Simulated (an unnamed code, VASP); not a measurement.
ZnReH in VASP and in the unnamed code

```
CELL_PARAMETERS angstrom
2.42240 0.00000 0.00000
0.00000 2.42240 0.00000
0.00000 0.00000 4.84815
ATOMIC_POSITIONS crystal
Zn 0.00000 0.00000 0.00000
Re 0.50000 0.50000 0.50000
H 0.00000 0.00000 0.50000
```

Alike in both runs: task relaxation of cell and atoms; functional PBE; k mesh 8 × 8 × 4; occupations gaussian, width 0.1 eV; no spin polarisation.

|  | VASP | unnamed code |
| --- | --- | --- |
| version | VASP 6.6.1 | unnamed code |
| potentials or method | VASP PAW PBE potentials, release 64 (Zn, Re, H) | scalar-relativistic, plane waves, PAW |
| plane-wave cutoff (eV) | 600 | 420 |
| valence electrons in the cell | 20 | 28 |

```tsv
	VASP	unnamed code	unnamed code less VASP
gap on the k mesh at the Fermi level, each at its own relaxed structure (eV)	none	none	-
relaxed volume (Å³/atom)	10.82	10.78	-0.039
relaxed length of the cell vector where the two differ most in proportion (Å)	2.753	2.750	-0.0036
```

A gap of «none» marks a metal or a gap that the smearing closes. VASP's potentials hold 20 valence electrons a cell and the unnamed code's 28, so a difference there can come from the potentials and not from the codes.

Spin-orbit coupling is off throughout.

Time and hardware:

- unnamed code: 19 s of wall time on 1 thread of an Arm Neoverse V1, started by `dft run input.yaml --threads 1 --pin off --max-ram 2560MiB --backend cpu --events-out ev --progress --plain --runs-dir out`.

Each time is that of a single run on a host shared with other jobs, which can slow it. The unnamed code's time covers its whole relaxation, of 9 steps. The unnamed code was a development build. These times show the scale of the cost.
